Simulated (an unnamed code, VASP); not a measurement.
**One calculation of Al2InSb3, two programs**

```
Al In Sb
1.0
     4.49333    0.00000    0.00000
    -2.24666    3.89133    0.00000
     0.00000    0.00000   11.02718
Al In Sb
2 1 3
Direct
  0.33333 0.66667 0.41109
  0.66667 0.33333 0.08823
  0.00000 0.00000 0.75167
  0.00000 0.00000 0.01113
  0.33333 0.66667 0.65454
  0.66667 0.33333 0.33333
```

Alike in both runs: functional PBE; k mesh 12 × 12 × 4; occupations gaussian, width 0.02 eV; no spin polarisation.

The unnamed code relaxed the structure, and its values are those at the end. VASP's run is a single point on that final structure, the one shown.

|  | VASP | unnamed code |
| --- | --- | --- |
| version | VASP 6.6.1 | unnamed code |
| potentials or method | VASP PAW PBE potentials, release 64 (Al, In_d, Sb) | scalar-relativistic, plane waves, PAW |
| plane-wave cutoff (eV) | 520 | 420 |
| valence electrons in the cell | 34 | 64 |

```csv
,VASP,unnamed code,unnamed code less VASP
gap on the k mesh at the Fermi level (eV),0.45,0.44,-0.003
least direct gap on the mesh (eV),0.45,0.44,-0.003
pressure (GPa),0.1,0.0,-0.09
rms of the force components (eV/Å),0.006,0.002,-0.0040
```

The functional is the same, so the differences come from potentials, cutoffs and numerics. VASP's potentials hold 34 valence electrons a cell and the unnamed code's 64, so a difference there can come from the potentials and not from the codes.

Neither program's run includes spin-orbit coupling.

Time and hardware:

- unnamed code: 29 s of wall time on 4 threads of an Arm Neoverse V2, started by `dft run input.yaml --threads 4 --pin off --max-ram 8192MiB --backend cpu --events-out ev --progress --plain --runs-dir out`.

Each time is that of a single run on a shared host, so it is rough. The unnamed code's time covers its whole relaxation, of 2 steps. The unnamed code was a development build. These times show the scale of the cost.
